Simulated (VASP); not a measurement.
# Si24NO46 (a cell with a defect) in VASP: a series of runs

Si24NO46 (a cell with a defect) is run at these levels: PBEsol, r2SCAN; tasks: single point.

Everything below comes from runs of VASP 6.6.1. Logs are shortened: lines on timing, memory, paths and dates and some standing lists are left out, and cuts for length are marked.

## 1. The cell of the first run

The cell holds a defect, 71 atoms: a = 9.902 Å, b = 9.902 Å, c = 10.886 Å, α = 90.00°, β = 90.00°, γ = 120.00°.

## 2. Single point, PBEsol, collinear spin

File INCAR:

```
SYSTEM = Si24NO46
PREC = Accurate
ENCUT = 520
EDIFF = 1E-7
ISMEAR = -1
SIGMA = 0.05
LREAL = Auto
LASPH = .True.
NELM = 150
ALGO = Normal
ISIF = 2
LWAVE = .False.
LCHARG = .False.
ISPIN = 2
MAGMOM = 0 0 0 0.25 0 0 0 0 0 0 0 0 0.25 0 0 0 0 0.25 0 0 0 0 0 0 0 0 0 0 0 0 0 0 0 0 0 0 0 0 0 0 0 0 0 0 0 0 0 0 0 0 0 0 0 0 0 0 0 0 0 0 0 0 0 0 0 0 0 0 0 0 0.25
LORBIT = 11
GGA = PS
ISYM = 0
NBANDS = 234
LUSENCCL = .False.
```

File KPOINTS:

```
Automatic mesh
0
Gamma
  1 1 1
  0.25 0.25 0.25
```

File POSCAR:

```
Si24NO46
1.0
    9.9016390000      0.0000000000      0.0000000000
   -4.9508190000      8.5750710000      0.0000000000
    0.0000000000      0.0000000000     10.8858800000
Si O N
24 46 1
Direct
    0.2353980000      0.9969120000      0.1666350000
    0.2377050000      0.9938140000      0.6703280000
    0.2391840000      0.5006640000      0.1670920000
    0.2429710000      0.4706290000      0.6518680000
    0.7443530000      0.0067980000      0.1648670000
    0.7348030000      0.9997090000      0.6671560000
    0.7326130000      0.5022960000      0.1672060000
    0.7319390000      0.5025230000      0.6678730000
    0.9983350000      0.2411580000      0.3364280000
    0.9992880000      0.2352630000      0.8325700000
    0.9991330000      0.7333980000      0.3336450000
    0.9970280000      0.7363550000      0.8358630000
    0.4918550000      0.2427330000      0.3370440000
    0.5008700000      0.2343870000      0.8340700000
    0.5065470000      0.7429410000      0.3290210000
    0.4973740000      0.7243810000      0.8248470000
    0.2624360000      0.2605480000      0.0001250000
    0.2636560000      0.2835010000      0.5201280000
    0.2649790000      0.7622210000      0.9980500000
    0.2662010000      0.7536800000      0.4954480000
    0.7703650000      0.2724990000      0.9996570000
    0.7549930000      0.2645980000      0.5027060000
    0.7623330000      0.7655350000      0.0001680000
    0.7684430000      0.7696350000      0.5005610000
    0.2016840000      0.1253250000      0.1037150000
    0.2193800000      0.1320860000      0.6073360000
    0.2088880000      0.6316140000      0.1054480000
    0.2202240000      0.6022740000      0.5800730000
    0.7187640000      0.1436450000      0.1083710000
    0.7055880000      0.1337240000      0.6093690000
    0.7031900000      0.6364760000      0.1095550000
    0.7062760000      0.6380000000      0.6080830000
    0.3591430000      0.0782750000      0.2778800000
    0.3720610000      0.0692230000      0.7751900000
    0.3728600000      0.5777860000      0.2727280000
    0.3762000000      0.5600900000      0.7585530000
    0.8756970000      0.0758740000      0.2728580000
    0.8607310000      0.0717740000      0.7782790000
    0.8611290000      0.5719950000      0.2763940000
    0.8635440000      0.5754700000      0.7749180000
    0.4244560000      0.2897590000      0.9402860000
    0.4325210000      0.8069540000      0.4304220000
    0.4177870000      0.7792880000      0.9294380000
    0.9111770000      0.2960210000      0.4324080000
    0.9320250000      0.3039490000      0.9367190000
    0.9297540000      0.7954380000      0.4411940000
    0.9252160000      0.7931710000      0.9441040000
    0.1309020000      0.2261550000      0.4119560000
    0.1306890000      0.2047930000      0.8937890000
    0.1314100000      0.7024150000      0.3919740000
    0.1297010000      0.7066630000      0.8947180000
    0.6139990000      0.2023520000      0.4037700000
    0.6367090000      0.2100830000      0.8941940000
    0.6375250000      0.7142220000      0.3932050000
    0.6323220000      0.7036580000      0.8918200000
    0.0774740000      0.3703570000      0.2286910000
    0.0762890000      0.3597170000      0.7210960000
    0.0727130000      0.8608340000      0.2238620000
    0.0716750000      0.8713760000      0.7315670000
    0.5697310000      0.3653460000      0.2238250000
    0.5701280000      0.3673140000      0.7274270000
    0.5805360000      0.8719810000      0.2208820000
    0.5719650000      0.8596990000      0.7205220000
    0.2947740000      0.4227730000      0.0620840000
    0.3011180000      0.9252350000      0.0627740000
    0.2855570000      0.9020420000      0.5723960000
    0.7942820000      0.4330530000      0.0592440000
    0.7914510000      0.4287770000      0.5627430000
    0.7965430000      0.9315740000      0.0555100000
    0.8007730000      0.9333570000      0.5601330000
    0.4358330000      0.3275700000      0.4482700000
```

Potentials or basis: VASP PAW PBE potentials, release 64 (Si, O, N).

On the command line:

```
cat potpaw_PBE.64/Si/POTCAR potpaw_PBE.64/O/POTCAR potpaw_PBE.64/N/POTCAR > POTCAR
mpirun -np 1 vasp_std > vasp.out
```

OUTCAR:

```text
SYSTEM = Si24NO46
   PREC = Accurate
   ENCUT = 520
   EDIFF = 1E-7
   ISMEAR = -1
   LREAL = Auto
   LASPH = .True.
   NELM = 150
   ISIF = 2
   ISPIN = 2
   LORBIT = 11
   GGA = PS
   ISYM = 0

 ion  position               nearest neighbor table
   1  0.235  0.997  0.167-  25 1.62  58 1.62  33 1.62  65 1.63  17 3.08  11 3.08  19 3.09  13 3.10

   2  0.238  0.994  0.670-  66 1.62  59 1.62  26 1.62  34 1.62  12 3.06  14 3.07
   3  0.239  0.501  0.167-  27 1.62  56 1.62  64 1.62  35 1.63  19 3.08  15 3.09  17 3.09   9 3.09

   4  0.243  0.471  0.652-  28 1.63  57 1.64  36 1.64  18 2.43  10 3.08  16 3.14
   5  0.744  0.007  0.165-  62 1.62  29 1.62  69 1.62  37 1.63   9 3.06  23 3.06  15 3.07  21 3.09

   6  0.735  1.000  0.667-  63 1.62  30 1.62  38 1.62  70 1.63  24 3.06  10 3.07  16 3.08  22 3.10

   7  0.733  0.502  0.167-  39 1.62  31 1.62  60 1.62  67 1.63  23 3.07  11 3.07  21 3.08  13 3.10

   8  0.732  0.503  0.668-  68 1.62  32 1.62  61 1.62  40 1.62  22 3.06  14 3.08  24 3.08  12 3.09

   9  0.998  0.241  0.336-  44 1.61  48 1.62  56 1.62  37 1.63   5 3.06   3 3.09  22 3.11
  10  0.999  0.235  0.833-  49 1.62  38 1.62  57 1.62  45 1.63  21 3.07   6 3.07   4 3.08  17 3.09

  11  0.999  0.733  0.334-  50 1.62  39 1.62  58 1.62  46 1.63   7 3.07  24 3.08   1 3.08  20 3.10

  12  0.997  0.736  0.836-  51 1.62  47 1.62  40 1.62  59 1.62   2 3.06  23 3.06   8 3.09  19 3.09

  13  0.492  0.243  0.337-  52 1.62  60 1.63  33 1.63  71 1.72  22 3.09   7 3.10   1 3.10
  14  0.501  0.234  0.834-  53 1.62  41 1.62  34 1.62  61 1.63   2 3.07   8 3.08  21 3.08  17 3.09

  15  0.507  0.743  0.329-  62 1.62  54 1.62  42 1.62  35 1.62  20 3.03   5 3.07   3 3.09  24 3.10

  16  0.497  0.724  0.825-  55 1.62  63 1.63  43 1.63  36 1.63   6 3.08  23 3.10  19 3.14   4 3.14

  17  0.262  0.261  0.000-  41 1.62  25 1.62  64 1.62  49 1.62   1 3.08  14 3.09  10 3.09   3 3.09

  18  0.264  0.284  0.520-  26 1.64  48 1.64  71 1.72   4 2.43
  19  0.265  0.762  0.998-  43 1.62  51 1.62  27 1.62  65 1.63   3 3.08   1 3.09  12 3.09  16 3.14

  20  0.266  0.754  0.495-  66 1.62  28 1.62  42 1.62  50 1.62  15 3.03  11 3.10
  21  0.770  0.272  1.000-  67 1.62  45 1.62  53 1.62  29 1.62  10 3.07   7 3.08  14 3.08   5 3.09

  22  0.755  0.265  0.503-  44 1.61  68 1.62  52 1.62  30 1.62   8 3.06  13 3.09   6 3.10   9 3.11
[... 50 lines left out ...]
  70  0.801  0.933  0.560-  24 1.62   6 1.63
  71  0.436  0.328  0.448-  13 1.72  18 1.72

IMPORTANT INFORMATION: All symmetrisations will be switched off!
NOSYMM: (Re-)initialisation of all symmetry stuff for point group C_1.

----------------------------------------------------------------------------------------

                                     Primitive cell

  volume of cell :     924.2902

  direct lattice vectors                    reciprocal lattice vectors
     9.901639000  0.000000000  0.000000000     0.100993381  0.058308549 -0.000000000
    -4.950819000  8.575071000  0.000000000     0.000000000  0.116617110  0.000000000
     0.000000000  0.000000000 10.885880000     0.000000000 -0.000000000  0.091862119

  length of vectors
     9.901639000  9.901638825 10.885880000     0.116617108  0.116617110  0.091862119
[... 253 lines left out ...]
 Fermi energy:         2.1574723758

 spin component 1

 k-point     1 :       0.2500    0.2500    0.2500
  band No.  band energies     occupation
      1     -18.2762      1.00000
      2     -18.1343      1.00000
      3     -18.1141      1.00000
      4     -18.0614      1.00000
      5     -17.9657      1.00000
      6     -17.9215      1.00000
[... 1207 lines left out ...]
    199       9.3111      0.00000
    200       9.3845      0.00000
 Fermi energy:         2.1574723758

 spin component 2

 k-point     1 :       0.2500    0.2500    0.2500
  band No.  band energies     occupation
      1     -18.2736      1.00000
      2     -18.1322      1.00000
      3     -18.1105      1.00000
      4     -18.0582      1.00000
      5     -17.9629      1.00000
      6     -17.9149      1.00000
[... 1207 lines left out ...]
    199       9.3244      0.00000
    200       9.3942      0.00000
 [bands above 200 left out]

------------------------ aborting loop because EDIFF is reached ----------------------------------------

  FORCE on cell =-STRESS in cart. coord.  units (eV):
  Direction    XX          YY          ZZ          XY          YZ          ZX
  --------------------------------------------------------------------------------------
  -------------------------------------------------------------------------------------
  Total        4.7264348     -2.0820665      1.2372360      1.3635959     -4.0979206     -0.0619814
  in kB        8.1928668     -3.6090827      2.1446418      2.3636758     -7.1033917     -0.1074393
  external PRESSURE =       2.2428086 kB  Pullay stress =       0.0000000 kB

 VOLUME and BASIS-vectors are now :
 -----------------------------------------------------------------------------
  energy-cutoff  :      520.00
  volume of cell :      924.29
      direct lattice vectors                 reciprocal lattice vectors
     9.901639000  0.000000000  0.000000000     0.100993381  0.058308549 -0.000000000
    -4.950819000  8.575071000  0.000000000     0.000000000  0.116617110  0.000000000
     0.000000000  0.000000000 10.885880000     0.000000000 -0.000000000  0.091862119

 POSITION                                       TOTAL-FORCE (eV/Angst)
 -----------------------------------------------------------------------------------
     -2.60470      8.54859      1.81397        -0.007012     -0.006907      0.002941
     -2.56652      8.52203      7.29711        -0.013338      0.003786     -0.019772
     -0.11038      4.29323      1.81894        -0.013239     -0.001980      0.003358
      0.07581      4.03568      7.09616         0.034660     -0.044361     -0.056987
      7.33666      0.05829      1.79472        -0.013882      0.002344      0.002704
      2.32638      8.57258      7.26258        -0.020151     -0.000807      0.003428
[... 63 lines left out ...]
      3.30808      8.00360      6.09754        -0.001097      0.021940     -0.012133
      2.69372      2.80894      4.87981         0.009807      0.015197     -0.003008
 -----------------------------------------------------------------------------------
    total drift:                               -0.008685     -0.000229     -0.038532

  FREE ENERGIE OF THE ION-ELECTRON SYSTEM (eV)
  ---------------------------------------------------
  free  energy   TOTEN  =      -579.8365374629 eV

  energy  without entropy=     -579.8363310407  energy(sigma->0) =     -579.83643425

 total charge

# of ion       s       p       d       tot
------------------------------------------
    1        0.645   0.993   0.000   1.637
    2        0.643   0.995   0.000   1.638
    3        0.646   1.000   0.000   1.646
    4        0.674   0.934   0.000   1.608
    5        0.648   0.999   0.000   1.647
    6        0.646   0.996   0.000   1.642
[... 63 lines left out ...]
   70        1.546   3.673   0.000   5.218
   71        1.259   2.465   0.000   3.724
--------------------------------------------------
tot         87.907 195.374   0.000 283.281

 magnetization (x)

# of ion       s       p       d       tot
------------------------------------------
    1       -0.000  -0.000   0.000  -0.000
    2       -0.000  -0.000   0.000  -0.000
    3       -0.000  -0.000   0.000  -0.000
    4       -0.000   0.000   0.000   0.000
    5        0.000   0.000   0.000   0.000
    6       -0.000  -0.000   0.000  -0.000
[... 63 lines left out ...]
   70       -0.000   0.000   0.000   0.000
   71        0.016   0.517   0.000   0.534
--------------------------------------------------
tot          0.013   0.653   0.000   0.666
```

Wall time 7.4 min (1 × NVIDIA H100 80GB with 1 thread of AMD EPYC 7R13 (Zen 3), shared host); peak memory 2.9 GiB.

Results:

```
Free energy                                           : -579.8365 eV
Pressure                                              : 0.2 GPa
Largest force                                         : 0.080 eV/Å
Band gap on the k mesh                                : 0.83 eV
Net moment                                            : 1.00 μB per cell
Site moments                                          : Si -0.00, +0.00, -0.01 (each value once); O +0.00, +0.04, -0.00, +0.02, +0.03 (each value once); N +0.53 μB
Valence electrons inside the program's atomic spheres : Si 1.64, 1.65, 1.61, 1.66, 1.63, 1.62 (each value once); O 5.23, 5.21, 5.22, 5.20, 5.24 (each value once); N 3.72
```

Forces in eV/Å, atoms in the order of the input:
```
Si  -0.007 -0.007  0.003
Si  -0.013  0.004 -0.020
Si  -0.013 -0.002  0.003
Si   0.035 -0.044 -0.057
Si  -0.014  0.002  0.003
Si  -0.020 -0.001  0.003
Si  -0.011 -0.005 -0.003
Si  -0.018  0.004  0.009
Si   0.008 -0.008  0.005
Si   0.000 -0.014  0.009
Si   0.008 -0.015  0.002
Si   0.003 -0.018 -0.003
Si  -0.054  0.001  0.048
Si   0.007 -0.013 -0.004
Si   0.008 -0.020 -0.010
Si  -0.004 -0.021 -0.002
Si   0.005  0.014  0.002
Si   0.020  0.056  0.016
Si   0.010  0.010  0.000
Si  -0.007  0.018  0.018
Si   0.004  0.017  0.004
Si   0.008  0.006 -0.004
Si  -0.001  0.008  0.001
Si   0.010  0.005  0.000
O   -0.020  0.007  0.012
O   -0.014  0.008  0.003
O   -0.019  0.014  0.009
O   -0.012 -0.004  0.002
O   -0.017  0.010  0.002
O   -0.013  0.012  0.010
O   -0.023  0.012  0.006
O   -0.022  0.010  0.005
O    0.014 -0.011  0.010
O    0.011 -0.013  0.011
O    0.013 -0.018  0.016
O    0.007 -0.014  0.008
O    0.013 -0.019  0.009
O    0.007 -0.018  0.012
O    0.005 -0.018  0.013
O    0.008 -0.014  0.010
O    0.013  0.009  0.012
O    0.016  0.022  0.007
O    0.010  0.003  0.004
O    0.006  0.009  0.005
O    0.019  0.009  0.008
O    0.019  0.008  0.012
O    0.017  0.008  0.011
O    0.014 -0.005  0.010
O    0.011 -0.007 -0.011
O    0.012 -0.011 -0.007
O    0.021 -0.009 -0.008
O    0.015 -0.020 -0.010
O    0.019 -0.009 -0.006
O    0.016 -0.011 -0.003
O    0.015 -0.009 -0.004
O   -0.017 -0.002 -0.011
O   -0.016  0.002 -0.016
O   -0.018 -0.004 -0.012
O   -0.027 -0.007 -0.002
O   -0.025 -0.007 -0.003
O   -0.023 -0.005 -0.010
O   -0.014 -0.002 -0.013
O   -0.019 -0.005 -0.013
O    0.004  0.016 -0.014
O    0.002  0.019 -0.016
O    0.013  0.001 -0.010
O    0.002  0.019 -0.011
O    0.004  0.018 -0.017
O    0.002  0.017 -0.016
O   -0.001  0.022 -0.012
N    0.010  0.015 -0.003
```

Levels at points of the mesh, in eV from the valence-band top:
Spin up:
| k point | band 186 | band 187 | band 188 | band 189 | band 190 | band 191 | band 192 | band 193 |
| --- | --- | --- | --- | --- | --- | --- | --- | --- |
| (0.25, 0.25, 0.25) | -0.98 | -0.76 | -0.45 | -0.34 | 5.50 | 5.70 | 5.99 | 6.23 |
Spin down:
```tsv
k point	band 185	band 186	band 187	band 188	band 189	band 190	band 191	band 192
(0.25, 0.25, 0.25)	-1.00	-0.97	-0.37	-0.01	0.84	5.51	5.76	6.01
```

Caveat: the PAW data sets were made with another functional, which shifts forces and pressure a little.

(Part 1 of 4 ends here.)
